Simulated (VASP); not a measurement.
Here is a VASP 6.6.1 calculation.

Contents of INCAR:

```
SYSTEM = Ti14PtN16
PREC = Accurate
ENCUT = 520
EDIFF = 1E-6
ISMEAR = 1
SIGMA = 0.1
LREAL = Auto
LASPH = .TRUE.
NELM = 120
ALGO = Normal
ISIF = 2
LWAVE = .FALSE.
LCHARG = .TRUE.
GGA = PE
LELF = .TRUE.
LVHAR = .TRUE.
NBANDS = 150
GGA_COMPAT = .FALSE.
```

File KPOINTS:

```
regular mesh
0
G
  3 3 3
  0 0 0
```

Contents of POSCAR:

```
Ti14PtN16
1.0
   -4.2465873400      4.2465873400      4.2465873400
    4.2465873400     -4.2465873400      4.2465873400
    4.2465873400      4.2465873400     -4.2465873400
Pt Ti N
1 14 16
Direct
    0.0702511711      0.1398258267      0.0702748343
   -0.0057390182      0.2486161058      0.7508511061
    0.0043855910      0.5016633699      0.4980982528
    0.0050953931      0.7417756141      0.2471915917
    0.2374328009     -0.0143110934      0.7491228797
    0.2550822532      0.2485439217      0.4985370134
    0.2472480830      0.7418094291      0.0051646366
    0.4915098343     -0.0176978597      0.4915980809
    0.4985398526      0.2486343169      0.2552034528
    0.4980703191      0.5016066646      0.0043533497
    0.4953554445      0.7417267084      0.7374622480
    0.7490180892     -0.0143608922      0.2373659446
    0.7508215609      0.2485884069     -0.0057076123
    0.7573834256      0.5139581032      0.7573799617
    0.7374614117      0.7418183722      0.4953535506
   -0.0026046583     -0.0059910686      0.4974416484
   -0.0239005195      0.2520483352      0.2768317047
   -0.0093202479      0.4953395364     -0.0093098710
   -0.0060542783      0.7318515904      0.7387414510
    0.2538878287     -0.0141191350      0.2539141709
    0.2768021140      0.2520715438     -0.0238683178
    0.2479758091      0.4951482027      0.7480111546
    0.2486326178      0.7524506186      0.5045949920
    0.4973744229     -0.0060091948     -0.0025880314
    0.5007743476      0.2449922105      0.7449950334
    0.5054442935      0.4953309486      0.5054401623
    0.5045804755      0.7524358670      0.2486766726
    0.7327664646     -0.0141282102      0.7327879873
    0.7449927338      0.2449931726      0.5008029924
    0.7479615236      0.4951448627      0.2479832352
    0.7387319709      0.7318651245     -0.0060726982
```

Potentials or basis: VASP PAW PBE potentials, release 64 (Pt, Ti_sv, N).

Launch:

```console
$ cat potpaw_PBE.64/Pt/POTCAR potpaw_PBE.64/Ti_sv/POTCAR potpaw_PBE.64/N/POTCAR > POTCAR
$ mpirun -np 1 vasp_std > vasp.out
```

(1) What does it give for the band gap on the k mesh?

(2) Predict the largest force.

(3) Predict the pressure.

## Answers

(1) zero (bands 129 and 130 overlap by 0.18 eV).

(2) 0.070 eV/Å.

(3) 5.5 GPa.

Caveat: spin-orbit coupling is left out, which moves the levels of the heavy elements.

Cost: the PBE single point behind this (31 atoms in its input) needed 69 min on one MPI rank of Intel Xeon 8259CL. The host was shared with other jobs, which can slow a run.
